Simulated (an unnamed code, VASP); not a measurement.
# SbS3: VASP beside the unnamed code

```
Sb S
1.0
     3.76004    0.00000    0.00000
     0.00000    3.76004    0.00000
     0.00000    0.00000    8.50254
Sb S
1 3
Direct
  0.50000 0.50000 0.50000
  0.00000 0.00000 0.88743
  0.00000 0.00000 0.11257
  0.00000 0.00000 0.50000
```

Alike in both runs: functional PBE; k mesh 12 × 12 × 6; occupations gaussian, width 0.1 eV; no spin polarisation.

The unnamed code relaxed the structure, and its values are those at the end. VASP's run is a single point on that final structure, the one shown.

|  | VASP | unnamed code |
| --- | --- | --- |
| version | VASP 6.6.1 | unnamed code |
| potentials or method | VASP PAW PBE potentials, release 64 (Sb, S) | scalar-relativistic, plane waves, PAW |
| plane-wave cutoff (eV) | 520 | 420 |
| valence electrons in the cell | 23 | 33 |

VASP gave:

* gap on the k mesh at the Fermi level (eV): none
* pressure (GPa): -0.3
* rms of the force components (eV/Å): 0.093

Q: What did the unnamed code give for the same quantities?

A: gap on the k mesh at the Fermi level (eV): none; pressure (GPa): 0.0; rms of the force components (eV/Å): 0.000.

A gap of «none» marks a metal or a gap that the smearing closes. VASP's potentials hold 23 valence electrons a cell and the unnamed code's 33, so a difference there can come from the potentials and not from the codes.

Neither program's run includes spin-orbit coupling.

How long it took:

- unnamed code: 168 s of wall time on 1 thread of an Intel Xeon at 2.5 GHz (Skylake/Cascade Lake), started by `dft run input.yaml --threads 1 --pin off --max-ram 2560MiB --backend cpu --events-out ev --progress --plain --runs-dir out`.

Each time is that of a single run on a host shared with other jobs, which can slow it. The unnamed code's time covers its whole relaxation, of 5 steps. The unnamed code was a development build. These times show the scale of the cost.
